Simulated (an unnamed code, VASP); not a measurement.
One calculation of BeCd2Se3, two programs

The input INCAR:

```
PREC = Accurate
ENCUT = 600
EDIFF = 1E-7
ISMEAR = 0
SIGMA = 0.1
LREAL = F
LASPH = T
NELM = 60
ALGO = Normal
ISIF = 3
LWAVE = F
LCHARG = F
GGA = PE
IBRION = 2
NSW = 90
EDIFFG = -0.04
```

The input KPOINTS:

```
Automatic mesh
0
Gamma
  4 4 4
```

The input POSCAR:

```
BeCd2Se3
1.0
    4.8193075700      0.0000000000      0.0000000000
    0.0000000000      4.8193075700      0.0000000000
    0.0000000000      0.0000000000      6.8630527100
Be Cd Se
1 2 3
Direct
    0.0000000000      0.0000000000      0.5000000000
    0.0000000000      0.5000000000      0.2679100000
    0.5000000000      0.0000000000      0.7320900000
    0.5000000000      0.5000000000      0.0000000000
    0.0000000000      0.0000000000      0.0000000000
    0.5000000000      0.5000000000      0.5000000000
```

Input for the unnamed code:

```yaml
crystal:
  lattice:
    - [4.81930757, 0.0, 0.0]
    - [0.0, 4.81930757, 0.0]
    - [0.0, 0.0, 6.86305271]
  atoms:
    - { symbol: Be, position: [0.0, 0.0, 0.5] }
    - { symbol: Cd, position: [0.0, 0.5, 0.26791] }
    - { symbol: Cd, position: [0.5, 0.0, 0.73209] }
    - { symbol: Se, position: [0.5, 0.5, 0.0] }
    - { symbol: Se, position: [0.0, 0.0, 0.0] }
    - { symbol: Se, position: [0.5, 0.5, 0.5] }
basis:
  ecutwfc: 420
kpoints:
  mp_grid: { grid: [4, 4, 4] }
hamiltonian:
  xc: pbe
scf:
  occupations: { method: gaussian, width: 0.1 }
  lower_state_search: "off"
output:
  forces: true
  stress: true
  eigenvalues: true
relax:
  adjacent_minimum: "off"
  f_tol: 0.04
  max_steps: 70
  cell: { stress_tol: 0.4 }
```

Change from the starting cell: species swapped into the Li3MnAs2 type (P-4m2, No. 115).

Alike in both runs: task relaxation of cell and atoms; functional PBE; k mesh 4 × 4 × 4; occupations gaussian, width 0.1 eV; no spin polarisation.

```csv
,VASP,unnamed code
version,VASP 6.6.1,unnamed code
potentials or method,"VASP PAW PBE potentials, release 64 (Be, Cd, Se)","scalar-relativistic, plane waves, PAW"
plane-wave cutoff (eV),600,420
valence electrons in the cell,44,90
```

The unnamed code gave:

```
gap on the k mesh at the Fermi level, each at its own relaxed structure (eV)  : none
relaxed volume (Å³/atom)                                                      : 23.86
relaxed length of the cell vector where the two differ most in proportion (Å) : 5.297
```

Estimate VASP's values.

gap on the k mesh at the Fermi level, each at its own relaxed structure (eV): none; relaxed volume (Å³/atom): 23.91; relaxed length of the cell vector where the two differ most in proportion (Å): 5.310.

A gap of «none» marks a metal or a gap that the smearing closes. VASP's potentials hold 44 valence electrons a cell and the unnamed code's 90, so a difference there can come from the potentials and not from the codes.

Cost of the runs:

- unnamed code: 92 s of wall time on 1 thread of an Intel Xeon 6975P-C (Granite Rapids), started by `dft run input.yaml --threads 1 --pin off --max-ram 2560MiB --backend cpu --events-out ev --progress --plain --runs-dir out`.

Each time is that of a single run on a host shared with other jobs, which can slow it. The unnamed code's time covers its whole relaxation, of 12 steps. The unnamed code was a development build.
